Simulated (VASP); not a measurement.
A run of VASP 6.6.1 is set up as follows.

Contents of INCAR:

```
SYSTEM = C
ALGO = Normal
EDIFF = 1E-7
EDIFFG = -0.01
ENCUT = 600
GGA = PE
IBRION = 2
ISIF = 4
ISMEAR = 0
IVDW = 12
LASPH = .TRUE.
LCHARG = .FALSE.
LREAL = .FALSE.
LWAVE = .FALSE.
NELM = 100
NSW = 50
PREC = Accurate
SIGMA = 0.01
```

Contents of KPOINTS:

```
k-points
0
G
  18 18 18
  0 0 0
```

File POSCAR:

```
C
1.0
    1.2142046095      0.7010213582      6.2853443016
   -1.2142046095      0.7010213582      6.2853443016
    0.0000000000     -1.4020427163      6.2853443016
C
4
Direct
    0.9188818109      0.9188818109      0.9188818109
    0.2521605537      0.2521605537      0.2521605537
    0.7478394463      0.7478394463      0.7478394463
    0.0811181891      0.0811181891      0.0811181891
```

Potentials or basis: VASP PAW PBE potentials, release 64 (C).

The run is started by

```bash
$ cat potpaw_PBE.64/C/POTCAR > POTCAR
$ mpirun -np 1 vasp_std > vasp.out
```

(1) Predict the dispersion energy per atom.

Answers

(1) -0.172 eV.

Timing: the PBE+D3(BJ) cell relaxation behind this (4 atoms in its input) needed 28 min of wall time on one MPI rank of Intel Xeon 6975P-C (Granite Rapids). The host was shared with other jobs.
